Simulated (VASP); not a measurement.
Here is a VASP 6.6.1 calculation.

The input INCAR:

```
PREC = Accurate ; ENCUT = 520
EDIFF = 1E-6 ; ISMEAR = -1
SIGMA = 0.02 ; LREAL = F
LASPH = T ; NELM = 80
ALGO = Normal ; ISIF = 2
LWAVE = F ; LCHARG = F
GGA = PE ; NBANDS = 35
```

File KPOINTS:

```
Automatic mesh
0
Gamma
  8 8 8
```

POSCAR

```
Al2O3
1.0
    2.3316598353      1.3461844335      4.2434364115
   -2.3316598353      1.3461844335      4.2434364115
    0.0000000000     -2.6923688671      4.2434364115
Al O
4 6
Direct
    0.3518491242      0.3518491242      0.3518491242
    0.1481508758      0.1481508758      0.1481508758
    0.6481508758      0.6481508758      0.6481508758
    0.8518491242      0.8518491242      0.8518491242
    0.5571628280      0.9428371720      0.2500000000
    0.2500000000      0.5571628280      0.9428371720
    0.9428371720      0.2500000000      0.5571628280
    0.4428371720      0.0571628280      0.7500000000
    0.7500000000      0.4428371720      0.0571628280
    0.0571628280      0.7500000000      0.4428371720
```

Potentials or basis: VASP PAW PBE potentials, release 64 (Al, O).

Command:

```console
$ cat potpaw_PBE.64/Al/POTCAR potpaw_PBE.64/O/POTCAR > POTCAR
$ mpirun -np 1 vasp_std > vasp.out
```

Question: Estimate the pressure.

Answer: 25.4 GPa.

Question: Estimate the band gap on the k mesh.

Answer: 7.02 eV.

Question: Predict the largest force.

Answer: 0.005 eV/Å.

Forces on the atoms (eV/Å):
```
Al   0.000  0.000 -0.005
Al   0.000  0.000  0.005
Al   0.000  0.000  0.005
Al   0.000  0.000 -0.005
O   -0.004  0.000  0.000
O    0.002 -0.004  0.000
O    0.002  0.004  0.000
O    0.004  0.000  0.000
O   -0.002  0.004  0.000
O   -0.002 -0.004  0.000
```

Caveat: the cell stands under pressure. A k mesh can miss the band edges.

Cost: the PBE single point behind this (10 atoms in its input) took 94 s of wall time on one MPI rank of Intel Xeon 6975P-C (Granite Rapids). The host was shared with other jobs.
